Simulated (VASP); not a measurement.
A run of VASP 6.6.1 is set up as follows.

File INCAR:

```
ALGO = Fast
EDIFF = 1E-6
EDIFFG = -0.01
ENCUT = 600
GGA = RE
IBRION = 2
ISIF = 3
ISMEAR = -1
LASPH = True
LCHARG = False
LREAL = False
LWAVE = False
NELM = 100
NSW = 60
PREC = Accurate
SIGMA = 0.05
```

Contents of KPOINTS:

```
k-points
0
Gamma
  10 10 8
```

File POSCAR:

```
Ga
1.0
    1.3830000000     -4.0265000000      0.0000000000
    1.3830000000      4.0265000000      0.0000000000
   -0.1174474948      0.0000000000      3.3299294416
Ga
2
Direct
    0.1310000000      0.8690000000      0.7500000000
    0.8690000000      0.1310000000      0.2500000000
```

Potentials or basis: VASP PAW PBE potentials, release 64 (Ga_d).

Run with:

```sh
$ cat potpaw_PBE.64/Ga_d/POTCAR > POTCAR
$ mpirun -np 1 vasp_std > vasp.out
```

(1) What does it give for the relaxed cell?

(2) Predict the space group after relaxing (to 0.1 Å).

Answers

(1) a = 4.396 Å, b = 4.396 Å, c = 3.251 Å, α = 90.01°, β = 90.01°, γ = 141.11°.

(2) Cmcm (No. 63).

Time and hardware: the revPBE cell relaxation behind this (2 atoms in its input) took 71 min (wall time) on one MPI rank of Intel Xeon 8259CL. The host was shared with other jobs.
